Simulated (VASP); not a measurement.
# CuNiAu: single point with revPBE

The system is CuNiAu.

```
Cu Ni Au
1.0
     2.74582    0.00000    0.00000
    -1.37291    2.37795    0.00000
     0.00000    0.00000    6.34098
Cu Ni Au
1 1 1
Cartesian
  0.0000 0.0000 2.2252
  1.3729 0.7927 4.1294
  0.0000 1.5853 6.3274
```

```json
{
  "Program": "VASP 6.6.1",
  "Task": "single point",
  "Functional": "revPBE",
  "Potentials or basis": "VASP PAW PBE potentials, release 64 (Cu, Ni, Au)",
  "Cutoff": "600 eV",
  "k mesh": "6 × 6 × 2",
  "Occupations": "gaussian, width 0.1 eV",
  "Spin": "no spin polarisation"
}
```

```yaml
Pressure: 3.8 GPa
Largest_force: 0.056 eV/Å
Band_gap_on_the_k_mesh: zero (band 16 reaches 11.72 eV, above the bottom of band 17 at 8.07 eV)
```

Forces on the atoms (eV/Å):
```
Cu   0.000  0.000  0.004
Ni   0.000  0.000  0.052
Au   0.000  0.000 -0.056
```

Stress tensor (GPa, compression positive):
```
2.91 0.00 0.00
0.00 2.91 0.00
0.00 0.00 5.66
```

Levels at points of the mesh, in eV from the Fermi level:
| k point | band 13 | band 14 | band 15 | band 16 | band 17 | band 18 | band 19 | band 20 |
| --- | --- | --- | --- | --- | --- | --- | --- | --- |
| (0.00, 0.00, 0.00) | -2.10 | -1.39 | -1.08 | -1.08 | -0.49 | -0.49 | 9.39 | 10.06 |
| (0.50, 0.00, 0.00) | -0.83 | -0.46 | -0.09 | 0.57 | 1.19 | 1.63 | 4.66 | 5.19 |
| (0.00, 0.00, 0.50) | -1.79 | -1.06 | -1.06 | -0.41 | -0.41 | -0.12 | 4.84 | 15.20 |
| (0.50, 0.00, 0.50) | -0.93 | -0.89 | -0.65 | -0.10 | 1.12 | 1.83 | 3.74 | 8.06 |

It took 42 s on 1 thread of Intel Xeon 8259CL (shared host), peak memory 0.19 GiB.

Caveat: the k points lie up to 0.50 Å⁻¹ apart; the PAW data sets were made with another functional, which shifts forces and pressure a little; spin-orbit coupling is left out, which moves the levels of the heavy elements. Spin polarisation is off, so any magnetic state and its effect on volume and gap are missing.
